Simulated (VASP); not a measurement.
A run of VASP 6.6.1 is set up as follows.

INCAR

```
SYSTEM = B16CN16O2
PREC = Accurate
ENCUT = 520
EDIFF = 1E-6
ISMEAR = -1
SIGMA = 0.05
LREAL = Auto
LASPH = .TRUE.
NELM = 120
ALGO = Normal
ISIF = 2
LWAVE = .FALSE.
LCHARG = .FALSE.
GGA = PE
IVDW = 12
NBANDS = 95
GGA_COMPAT = .FALSE.
NELMDL = -8
```

The input KPOINTS:

```
Automatic mesh
0
G
  1 1 1
  0 0 0
```

Contents of POSCAR:

```
B16CN16O2
1.0
   10.0400000000      0.0000000000      0.0000000000
   -5.0200000000      8.6948950000      0.0000000000
    0.0000000000      0.0000000000     12.0000000000
B N C O
16 16 1 2
Direct
   -0.0044265113     -0.0035464488      0.0777522500
   -0.0029944500      0.2478360003      0.0704639167
   -0.0043568848      0.4978390193      0.0781765833
   -0.0095630323      0.7446342940      0.1092995000
    0.2518280278      0.0051295617      0.0785041667
    0.2474822791      0.2486059924      0.0720613333
    0.2475049302      0.4975819720      0.0723471667
    0.2520047242      0.7454331536      0.0791950000
    0.4982576175     -0.0016415379      0.0644358333
    0.4985080049      0.2497602329      0.0641837500
    0.4978362073      0.4982815779      0.0680272500
    0.4984934701      0.7474753864      0.0644989167
    0.7474320759     -0.0021217047      0.0659231667
    0.7474626067      0.2481993170      0.0659997500
    0.7474633945      0.4978979045      0.0716251667
    0.7474334611      0.7482649302      0.0714020000
    0.1643184857      0.0817550988      0.0782492500
    0.1639828773      0.3313207348      0.0718902500
    0.1643377706      0.5812233500      0.0788383333
    0.1727926298      0.8357555784      0.0944289167
    0.4150779690      0.0826304400      0.0644812500
    0.4139541499      0.3314345947      0.0676433333
    0.4139545867      0.5811784961      0.0678285000
    0.4150922132      0.8311296456      0.0647629167
    0.6639074095      0.0812960939      0.0641688333
    0.6640308689      0.3312454032      0.0644398333
    0.6635966122      0.5811300769      0.0703016667
    0.6640403316      0.8314591493      0.0642234167
    0.9139164311      0.0814099538      0.0696629167
    0.9139255314      0.3312006643      0.0698710000
    0.9115873146      0.5785513224      0.0823083333
    0.9115892604      0.8317219472      0.0818713333
    0.4279431245      1.0214882411      0.3341212500
    0.0934893610      0.7965187619      0.2058901667
    0.3874747506      1.0968355570      0.3752890833
```

Potentials or basis: VASP PAW PBE potentials, release 64 (B, N, C, O).

Command:

```bash
$ cat potpaw_PBE.64/B/POTCAR potpaw_PBE.64/N/POTCAR potpaw_PBE.64/C/POTCAR potpaw_PBE.64/O/POTCAR > POTCAR
$ mpirun -np 1 vasp_gam > vasp.out
```

(1) Predict the largest force.

(2) Predict the band gap on the k mesh.

(3) What does it give for the dispersion energy per atom?

Answers

(1) 0.936 eV/Å.

(2) 3.70 eV.

(3) -0.077 eV.

Caveat: the k points lie up to 0.72 Å⁻¹ apart; there is no dipole correction, which matters where the two faces differ.

Run time: the PBE+D3(BJ) single point behind this (35 atoms in its input) needed 6.4 min of wall time on one MPI rank of Intel Xeon 8481C. The host was shared, so the time is rough.
